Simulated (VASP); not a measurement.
Wanted: the native input for a VASP 6.6.1 run.

- Task: relaxation of shape and atoms at fixed volume
- Functional: LDA
- Potentials or basis: VASP PAW LDA potentials, release 64 (Na_pv)
- Cutoff: 600 eV
- k mesh: 12 × 12 × 7
- Occupations: fermi-dirac, width 0.05 eV
- Spin: no spin polarisation
- Dipole correction: no
- Further INCAR settings: ALGO = Normal; EDIFF = 1e-07; IBRION = 2; EDIFFG = -0.005; NSW = 50; ISIF = 4

The structure of Na lies in POSCAR:

```
Na
1.0
    2.9145357345      0.0000000000      0.0000000000
   -1.4572678672      2.5240619863      0.0000000000
    0.0000000000      0.0000000000      4.7215478899
Na
2
Direct
    0.3333333333      0.6666666667      0.2500000000
    0.6666666667      0.3333333333      0.7500000000
```

This isn't the form of Na at room conditions, which is bcc.

One way to write it, as run:

INCAR

```
ALGO = Normal ; EDIFF = 1E-7
EDIFFG = -0.005 ; ENCUT = 600
IBRION = 2 ; ISIF = 4
ISMEAR = -1 ; LASPH = True
LCHARG = False ; LREAL = False
LWAVE = False ; NELM = 80
NSW = 50 ; PREC = Accurate
SIGMA = 0.05
```

KPOINTS

```
k-points
0
Gamma
  12 12 7
```

Potentials or basis: VASP PAW LDA potentials, release 64 (Na_pv).

Launch:

```sh
$ cat potpaw_LDA.64/Na_pv/POTCAR > POTCAR
$ mpirun -np 1 vasp_std > vasp.out
```

Results of the run:

* Pressure after relaxing: 20.5 GPa
* Band gap on the k mesh: zero (bands 7 and 8 overlap by 5.57 eV)

Run time: 40 s on 1 thread of Oxide Virtual Turin-like Processor, on a shared host, peak memory 0.12 GiB.
